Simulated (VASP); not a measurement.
Crystal: YN.

```xyz
2
Lattice="2.9814 0.0000 0.0000 0.0000 2.9814 0.0000 0.0000 0.0000 2.9814" Properties=species:S:1:pos:R:3 pbc="T T T"
Y     0.0000    0.0000    0.0000
N     1.4907    1.4907    1.4907
```

Base run:

```yaml
Program: VASP 6.6.1
Functional: PBE
Potentials_or_basis: VASP PAW PBE potentials, release 64 (Y_sv, N)
Cutoff: 600 eV
k_mesh: 6 × 6 × 6
Occupations: fermi-dirac, width 0.02 eV
Spin: no spin polarisation
```

Its results: band gap on the k mesh zero (band 8 reaches 6.00 eV, above the bottom of band 9 at 5.35 eV); pressure 1.9 GPa.

The run is repeated on the same cell with these changes: functional from PBE to r2SCAN; cutoff from 600 eV to 660 eV. What comes out?

Band gap on the k mesh zero (band 8 reaches 5.95 eV, above the bottom of band 9 at 5.51 eV); pressure -0.1 GPa.

Caveats: the PAW data sets were made with another functional, which shifts forces and pressure a little (some runs).

Wall time of the runs with 2 atoms in the input: PBE single point, 6.8 s; r2SCAN single point, 40 s. They ran on one MPI rank of AMD EPYC 9R45 (Zen 5). Launch command: `mpirun -np 1 vasp_std > vasp.out`. Each time covers all that its run computed. The hosts were shared, so the times are rough.
